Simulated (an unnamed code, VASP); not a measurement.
**BaZrO3 in VASP and in the unnamed code**

File INCAR:

```
PREC = Accurate
ENCUT = 520
EDIFF = 1E-7
ISMEAR = -1
SIGMA = 0.02
LREAL = False
LASPH = True
NELM = 60
ALGO = Normal
ISIF = 2
LWAVE = False
LCHARG = True
GGA = PE
LELF = True
LVHAR = True
NBANDS = 28
```

Contents of KPOINTS:

```
Automatic mesh
0
Gamma
  6 6 6
```

File POSCAR:

```
BaZrO3
1.0
    4.0371407176      0.0000000000      0.0000000000
    0.0000000000      4.0371407176      0.0000000000
    0.0000000000      0.0000000000      4.0371407176
Ba Zr O
1 1 3
Direct
    0.0000000000      0.0000000000      0.0000000000
    0.5000000000      0.5000000000      0.5000000000
    0.5000000000      0.5000000000      0.0000000000
    0.5000000000      0.0000000000      0.5000000000
    0.0000000000      0.5000000000      0.5000000000
```

Input for the unnamed code:

```yaml
crystal:
  lattice:
    - [4.0371407176, 0.0, 0.0]
    - [0.0, 4.0371407176, 0.0]
    - [0.0, 0.0, 4.0371407176]
  atoms:
    - { symbol: Ba, position: [0.0, 0.0, 0.0] }
    - { symbol: Zr, position: [0.5, 0.5, 0.5] }
    - { symbol: O, position: [0.5, 0.5, 0.0] }
    - { symbol: O, position: [0.5, 0.0, 0.5] }
    - { symbol: O, position: [0.0, 0.5, 0.5] }
kpoints:
  mp_grid: { grid: [6, 6, 6] }
  band_path:
    path: [[0.0, 0.0, 0.0], [0.0, 0.5, 0.0], [0.5, 0.5, 0.0], [0.5, 0.5, 0.5]]
    npoints: 1
hamiltonian:
  xc: pbe
scf:
  occupations: { method: fermi_dirac, width: 0.02 }
  n_extra_bands: 5
output:
  forces: true
  stress: true
  eigenvalues: true
```

Change from the starting cell: hydrostatic strain -4.0%.

Alike in both runs: task single point; functional PBE; k mesh 6 × 6 × 6; occupations fermi-dirac, width 0.02 eV; no spin polarisation.

|  | VASP | unnamed code |
| --- | --- | --- |
| version | VASP 6.6.1 | unnamed code |
| potentials or method | VASP PAW PBE potentials, release 64 (Ba_sv, Zr_sv, O) | plane waves, PAW |
| plane-wave cutoff (eV) | 520 | 420 |
| valence electrons in the cell | 40 | 40 |

|  | VASP | unnamed code | unnamed code less VASP |
| --- | --- | --- | --- |
| gap on the k mesh at the Fermi level (eV) | 3.41 | 3.48 | +0.069 |
| pressure (GPa) | 29.7 | 28.0 | -1.68 |

The functional is the same, so the differences come from potentials, cutoffs and numerics.

Neither program's run includes spin-orbit coupling.

Time and hardware:

- unnamed code: 1.1 s of wall time on 2 threads of an AMD EPYC 7R13 (Zen 3), started by `dft run input.yaml --threads 2 --pin off --max-ram 20275MiB --backend cpu --events-out ev --progress --plain --runs-dir out`.

Each run was timed once on a shared host, so it is rough. A run may also have computed things that aren't shown. The unnamed code was a development build. These times show the scale of the cost.
